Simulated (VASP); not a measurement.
# Al13Ni3 (P1) in VASP: single point with PBE

Aim: the single point of Al13Ni3 with PBE.

All numbers are computed with VASP 6.6.1; they aren't measurements. Logs are shortened: lines on timing, memory, paths and dates and some standing lists are left out, and cuts for length are marked.

## 1. The cell of the first run

The typed cell holds 16 atoms: a = 5.640 Å, b = 5.640 Å, c = 7.618 Å, α = 93.97°, β = 93.97°, γ = 85.81°.

## 2. Single point, PBE

Contents of INCAR:

```
  PREC = Accurate
  ENCUT = 520
  EDIFF = 1E-7
  ISMEAR = 0
  SIGMA = 0.1
  LREAL = Auto
  LASPH = True
  NELM = 60
  ALGO = Fast
  ISIF = 2
  LWAVE = False
  LCHARG = True
  GGA = PE
  LELF = True
  LVHAR = True
  NBANDS = 48
```

Contents of KPOINTS:

```
Automatic mesh
0
Gamma
  6 6 5
```

Contents of POSCAR:

```
Al13Ni3
1.0
    5.6319080000      0.2018970000     -0.2210110000
    0.2018970000      5.6318530000     -0.2210890000
   -0.2210110000     -0.2210890000      7.6112150000
Al Ni
13 3
Direct
    0.0201285868      0.0208065348      0.9994370104
    0.5085784722      0.0361404380      0.9818551554
    0.0351339068      0.5089854028      0.9820033806
    0.2219810711      0.2233269582      0.3051887875
    0.5282677049      0.5289793595      0.9722614901
    0.5429258843      0.9311921245      0.5132925967
    0.7096886852      0.2588901881      0.2762692047
    0.9304207636      0.5441242352      0.5132143258
    0.2583740731      0.7110125277      0.2757223329
    0.2512387828      0.2522340478      0.7055911983
    0.7654971736      0.7663316368      0.2283945434
    0.7642360673      0.2459519760      0.7296817272
    0.2450175946      0.7650738961      0.7299521117
    0.9801692926      0.9808770257      0.4956362795
    0.4786528370      0.4798676767      0.5176189314
    0.7745461543      0.7753170746      0.7760824278
```

Potentials or basis: VASP PAW PBE potentials, release 64 (Al, Ni).

Launch:

```sh
$ cat potpaw_PBE.64/Al/POTCAR potpaw_PBE.64/Ni/POTCAR > POTCAR
$ mpirun -np 1 vasp_std > vasp.out
```

OUTCAR:

```text
PREC = Accurate
   ENCUT = 520
   EDIFF = 1E-7
   ISMEAR = 0
   LREAL = Auto
   LASPH = True
   NELM = 60
   ISIF = 2
   GGA = PE

 ion  position               nearest neighbor table
   1  0.020  0.021  0.999-  16 2.52   4 2.74  13 2.75  12 2.76   3 2.77   2 2.78  11 2.86   2 2.87
                             3 2.88   9 3.01   7 3.02  10 3.08
   2  0.509  0.036  0.982-  16 2.56   7 2.71  11 2.76  10 2.77   1 2.78  13 2.79   5 2.80  12 2.85
                             5 2.85   1 2.87   4 3.12
   3  0.035  0.509  0.982-  16 2.56   9 2.71  11 2.76  10 2.77   1 2.77  12 2.79   5 2.80   5 2.85
                            13 2.85   1 2.88   4 3.12
   4  0.222  0.223  0.305-  15 2.54  14 2.58   1 2.74   7 2.80   9 2.80   8 2.83   6 2.83   7 2.88
                             9 2.88  10 3.04   3 3.12   2 3.12
   5  0.528  0.529  0.972-  11 2.63  16 2.64  13 2.71  12 2.71   2 2.80   3 2.80   3 2.85   2 2.85
                            10 2.91   9 2.94   7 2.94
   6  0.543  0.931  0.513-  16 2.49  14 2.52  15 2.60   9 2.64  12 2.66  11 2.66  13 2.69  10 2.77
                             4 2.83   7 2.92   8 2.97  15 3.09  14 3.16
   7  0.710  0.259  0.276-  15 2.53   8 2.64  14 2.69   2 2.71  11 2.77   4 2.80   4 2.88   6 2.92
                             5 2.94  11 2.95   1 3.02
   8  0.930  0.544  0.513-  16 2.49  14 2.51  15 2.60   7 2.64  13 2.66  11 2.66  12 2.69  10 2.77
                             4 2.83   9 2.92   6 2.97  15 3.08  14 3.16
   9  0.258  0.711  0.276-  15 2.53   6 2.64  14 2.69   3 2.71  11 2.78   4 2.80   4 2.88   8 2.92
                             5 2.94  11 2.95   1 3.01
  10  0.251  0.252  0.706-  15 2.47  14 2.63   6 2.77   8 2.77  12 2.77  13 2.77   3 2.77   2 2.77
                            13 2.88  12 2.88   5 2.91   4 3.04   1 3.08
  11  0.765  0.766  0.228-  14 2.57   5 2.63   8 2.66   6 2.66   3 2.76   2 2.76   7 2.77   9 2.78
                             1 2.86   9 2.95   7 2.95
  12  0.764  0.246  0.730-  14 2.56  15 2.56   6 2.66   8 2.69  16 2.70   5 2.71   1 2.76  10 2.77
                             3 2.79   2 2.85  10 2.88  16 2.99
  13  0.245  0.765  0.730-  14 2.56  15 2.56   8 2.66   6 2.69  16 2.70   5 2.71   1 2.75  10 2.77
                             2 2.79   3 2.85  10 2.88  16 2.99
  14  0.980  0.981  0.496-   8 2.51   6 2.52  12 2.56  13 2.56  11 2.57   4 2.58  10 2.63   7 2.69
                             9 2.69  16 2.85   6 3.16   8 3.16
  15  0.479  0.480  0.518-  10 2.47   7 2.53   9 2.53   4 2.54  13 2.56  12 2.56   6 2.60   8 2.60
                            16 2.99   8 3.08   6 3.09
  16  0.775  0.775  0.776-   8 2.49   6 2.49   1 2.52   2 2.56   3 2.56   5 2.64  13 2.70  12 2.70
                            14 2.85  12 2.99  13 2.99  15 2.99

  LATTYP: Found a base centered monoclinic cell.
 ALAT       =     8.2620440722
 B/A-ratio  =     0.9294499330
 C/A-ratio  =     2.2800000521
 COS(beta)  =    -0.9153848574

  Lattice vectors:

 A1 = (   5.6319080000,   0.2018970000,  -0.2210110000)
 A2 = (   0.2018970000,   5.6318530000,  -0.2210890000)
 A3 = ( -11.8886210000, -11.8885890000,   8.4954150000)

Analysis of symmetry for initial positions (statically):
=====================================================================
 Subroutine PRICEL returns:
 Original cell was already a primitive cell.

 Routine SETGRP: Setting up the symmetry group for a
 base centered monoclinic supercell.

 Subroutine GETGRP returns: Found  1 space group operations
 (whereof  1 operations were pure point group operations)
 out of a pool of  4 trial point group operations.

The static configuration has the point symmetry C_1 .

Analysis of symmetry for dynamics (positions and initial velocities):
=====================================================================
 Subroutine PRICEL returns:
 Original cell was already a primitive cell.

 Routine SETGRP: Setting up the symmetry group for a
 base centered monoclinic supercell.

 Subroutine GETGRP returns: Found  1 space group operations
 (whereof  1 operations were pure point group operations)
 out of a pool of  4 trial point group operations.

The dynamic configuration has the point symmetry C_1 .

 Subroutine INISYM returns: Found  1 space group operations
 (whereof  1 operations are pure point group operations),
 and found     1 'primitive' translations

----------------------------------------------------------------------------------------

                                     Primitive cell

  volume of cell :     240.5722

  direct lattice vectors                    reciprocal lattice vectors
[... 56 lines left out ...]
    -0.001030750  0.029663178  0.000831719     0.000000000  0.166666667  0.000000000
     0.000997675  0.000998063  0.026334975     0.000000000  0.000000000  0.200000000

  Length of vectors
     0.029692409  0.029692732  0.026372759

  Shift w.r.t. Gamma in fractional coordinates (k-lattice)
     0.000000000  0.000000000  0.000000000

 Subroutine IBZKPT returns following result:
 ===========================================

 Found     92 irreducible k-points:

 Following reciprocal coordinates:
            Coordinates               Weight
  0.000000  0.000000  0.000000      1.000000
  0.166667  0.000000  0.000000      2.000000
 -0.000000 -0.166667 -0.000000      2.000000
  0.333333  0.000000 -0.000000      2.000000
 -0.000000 -0.333333 -0.000000      2.000000
  0.500000 -0.000000  0.000000      1.000000
[... 16 lines left out ...]
  0.000000 -0.166667 -0.200000      2.000000
  0.333333  0.000000  0.200000      2.000000
 [... further k-points ...]
   k-points           NKPTS =     92   k-points in BZ     NKDIM =     92   number of bands    NBANDS=     48
   number of dos      NEDOS =    301   number of ions     NIONS =     16
   total plane-waves  NPLWV = 105840
   dimension x,y,z NGX =    42 NGY =   42 NGZ =   60
   dimension x,y,z NGXF=    84 NGYF=   84 NGZF=  120
   ions per type =              13   3
   NGX,Y,Z   is equivalent  to a cutoff of  12.38, 12.38, 13.09 a.u.
   NGXF,Y,Z  is equivalent  to a cutoff of  24.76, 24.76, 26.19 a.u.
 SYSTEM =  unknown system
   PREC   = accura    normal or accurate (medium, high low for compatibility)
   ISTART =      0    job   : 0-new  1-cont  2-samecut
   ICHARG =      2    charge: 1-file 2-atom 10-const
   ISPIN  =      1    spin polarized calculation?
   LNONCOLLINEAR =      F non collinear calculations
   LSORBIT =      F    spin-orbit coupling
   LASPH  =      T    aspherical Exc in radial PAW
   ENCUT  =  520.0 eV  38.22 Ry    6.18 a.u.  10.49 10.49 14.16*2*pi/ulx,y,z
   NELM   =     60;   NELMIN=  2; NELMDL= -5     # of ELM steps
   EDIFF  = 0.1E-06   stopping-criterion for ELM
   LREAL  =      T    real-space projection
   EDIFFG = 0.1E-05   stopping-criterion for IOM
   NSW    =      0    number of steps for IOM
   IBRION =     -1    ionic relax: 0-MD 1-quasi-New 2-CG
   NFREE  =      0    steps in history (QN), initial steepest desc. (CG)
   ISIF   =      2    stress and relaxation
   ISYM   =      2    0-nonsym 1-usesym 2-fastsym
   POTIM  = 0.5000    time-step for ionic-motion
   TEBEG  =    0.0;   TEEND  =   0.0 temperature during run
   PSTRESS=    0.0 pullay stress
   NELECT =      69.0000    total number of electrons
   NUPDOWN=      -1.0000    fix difference up-down
   EMIN   =  10.00;   EMAX   =-10.00  energy-range for DOS
   EFERMI =   0.00;   METHOD = LEGACY
   ISMEAR =     0;   SIGMA  =   0.10  broadening in eV -4-tet -1-fermi 0-gaus
   EFERMI_NEDOS =   21; number of points for ismear=-14 and -15
   IALGO  =     68    algorithm
   IMIX   =      4    mixing-type and parameters
     AMIX     =   0.40;   BMIX     =  1.00
     AMIX_MAG =   1.60;   BMIX_MAG =  1.00
  volume/ion in A,a.u.               =      15.04       101.47
  Fermi-wavevector in a.u.,A,eV,Ry     =   1.079633  2.040210 15.859044  1.165607
  Thomas-Fermi vector in A             =   2.215603
   LORBIT       =      0    0 simple, 1 ext, 2 COOP (PROOUT), +10 PAW based schemes
   GGA     = PE    functional components
   LHFCALC =     F    Hartree Fock is set to
   AEXX    =    0.0000 exact exchange contribution
   IVDW    =     0    specifies the selected vdW correction
   LEPSILON=     F    determine dielectric tensor
   LRPA    =     F    only Hartree local field effects (RPA)
 non-spin polarized calculation
 RMM-DIIS sequential band-by-band and
 Gauss-broadening in eV      SIGMA  =   0.10
  energy-cutoff  :      520.00
  volume of cell :      240.57
 maximum number of plane-waves:      6505
 NGX is ok and might be reduce to    42

 number of electron      68.9999996 magnetization

 Free energy of the ion-electron system (eV)
  ---------------------------------------------------
  ext. energy  EPLUGINS =         0.00000000
  ---------------------------------------------------
  free energy    TOTEN  =       -67.78579451 eV

  energy without entropy =      -67.75585934  energy(sigma->0) =      -67.77082693

 E-fermi :   8.4448     XC(G=0): -10.6910

 val. band max:        8.4438486719   @ k =   0.0000   0.1667  -0.2000
 cond. band min:       8.4507218529   @ k =  -0.1667   0.0000   0.4000
 fundamental gap:      0.0068731809
 Fermi energy:         8.4448407534

 k-point     1 :       0.0000    0.0000    0.0000
  band No.  band energies     occupation
      1      -2.6410      2.00000
      2      -0.2014      2.00000
      3      -0.0164      2.00000
      4       1.5870      2.00000
      5       1.7982      2.00000
      6       2.0169      2.00000
[... 1165 lines left out ...]
     45      11.4253      0.00000
     46      11.7678      0.00000

 [... further k-points ...]

 [bands above 46 left out]

------------------------ aborting loop because EDIFF is reached ----------------------------------------

  FORCE on cell =-STRESS in cart. coord.  units (eV):
  Direction    XX          YY          ZZ          XY          YZ          ZX
  --------------------------------------------------------------------------------------
  -------------------------------------------------------------------------------------
  Total       -1.2050039     -1.1641344      4.3976718     -0.9892598      0.8497658      0.8251366
  in kB       -8.0251580     -7.7529726     29.2878807     -6.5883321      5.6593216      5.4952946
  external PRESSURE =       4.5032500 kB  Pullay stress =       0.0000000 kB

 VOLUME and BASIS-vectors are now :
 -----------------------------------------------------------------------------
  energy-cutoff  :      520.00
  volume of cell :      240.57
      direct lattice vectors                 reciprocal lattice vectors
     5.631908000  0.201897000 -0.221011000     0.177977182 -0.006184498  0.004988374
     0.201897000  5.631853000 -0.221089000    -0.006184498  0.177979066  0.004990316
    -0.221011000 -0.221089000  7.611215000     0.004988374  0.004990316  0.131674876

 POSITION                                       TOTAL-FORCE (eV/Angst)
 -----------------------------------------------------------------------------------
     -0.10332     -0.09972      7.59788        -0.037031     -0.037609      0.007780
      2.65456      0.08914      7.35272        -0.011692      0.041179      0.007829
      0.08360      2.65651      7.35394         0.042490     -0.005325      0.006348
      1.22782      1.23509      2.22442        -0.073491     -0.079315      0.063517
      2.86707      2.87083      7.16639        -0.112172     -0.110070     -0.024462
      3.13227      5.24047      3.58091        -0.041824      0.069446      0.042364
[... 8 lines left out ...]
      2.67821      2.68474      3.72783        -0.027110     -0.026500     -0.050344
      4.34718      4.35127      5.56433        -0.050923     -0.051417     -0.031966
 -----------------------------------------------------------------------------------
    total drift:                                0.001346      0.000579     -0.011648

  FREE ENERGIE OF THE ION-ELECTRON SYSTEM (eV)
  ---------------------------------------------------
  free  energy   TOTEN  =       -67.7857945068 eV

  energy  without entropy=      -67.7558593442  energy(sigma->0) =      -67.77082693
```

It took 36 min on 1 thread of AMD EPYC 7R43 (Zen 3), shared host; peak memory 0.7 GiB.

Results:

```yaml
Free_energy: -67.7858 eV
Pressure: 0.5 GPa
Largest_force: 0.159 eV/Å
Band_gap_on_the_k_mesh: zero (an odd number of electrons rules out a gap without spin polarisation)
```

Forces in eV/Å, atoms in the order of the input:
```
Al  -0.037 -0.038  0.008
Al  -0.012  0.041  0.008
Al   0.042 -0.005  0.006
Al  -0.073 -0.079  0.064
Al  -0.112 -0.110 -0.024
Al  -0.042  0.069  0.042
Al   0.124  0.018 -0.045
Al   0.070 -0.048  0.041
Al   0.015  0.120 -0.039
Al  -0.019 -0.021 -0.049
Al   0.110  0.111  0.024
Al  -0.034 -0.038  0.021
Al  -0.039 -0.032  0.019
Ni   0.085  0.089  0.006
Ni  -0.027 -0.026 -0.050
Ni  -0.051 -0.051 -0.032
```

Spin polarisation is off, so any magnetic state and its effect on volume and gap are missing.
